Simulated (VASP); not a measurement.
## NaCl: G0W0 quasiparticle levels with LDA

Crystal: NaCl.

```xyz
2
Lattice="0.0000 3.0873 3.0873 3.0873 0.0000 3.0873 3.0873 3.0873 0.0000" Properties=species:S:1:pos:R:3 pbc="T T T"
Na    0.0000    0.0000    0.0000
Cl    1.5436    1.5436    1.5436
```

| Item | Value |
| --- | --- |
| Program | VASP 6.6.1 |
| Task | G0W0 quasiparticle levels |
| Functional | LDA |
| Potentials or basis | VASP PAW LDA potentials, release 64 (Na_sv_GW, Cl_GW) |
| Cutoff | 500 eV |
| k mesh | 4 × 4 × 4 |
| Occupations | gaussian, width 0.01 eV |
| Spin | no spin polarisation |
| Dipole correction | no |
| GW scheme | G0W0 |
| GW iterations | 1 |
| Cutoff of the response function | 140 |
| Frequency points | 96 |
| Empty bands | 221 |
| Further INCAR settings | ALGO = EVGW0; EDIFF = 1e-08; NBANDS = 229 |

```yaml
Quasiparticle_gap: 7.85 eV
Least_direct_quasiparticle_gap: 7.85 eV
Band_gap_of_the_starting_levels_on_the_mesh: 4.55 eV
Least_direct_gap_of_the_starting_levels_on_the_mesh: 4.55 eV
```

Wall time 3.4 min on 1 thread of Intel(R) Xeon(R) 6975P-C (Granite Rapids), on a shared host, peak memory 0.7 GiB.

Caveat: the k points lie up to 0.44 Å⁻¹ apart; bands, screening cutoff and mesh are small and nothing is extrapolated, so the quasiparticle values aren't converged; the structure was generated, so it needn't be the stable form of NaCl.
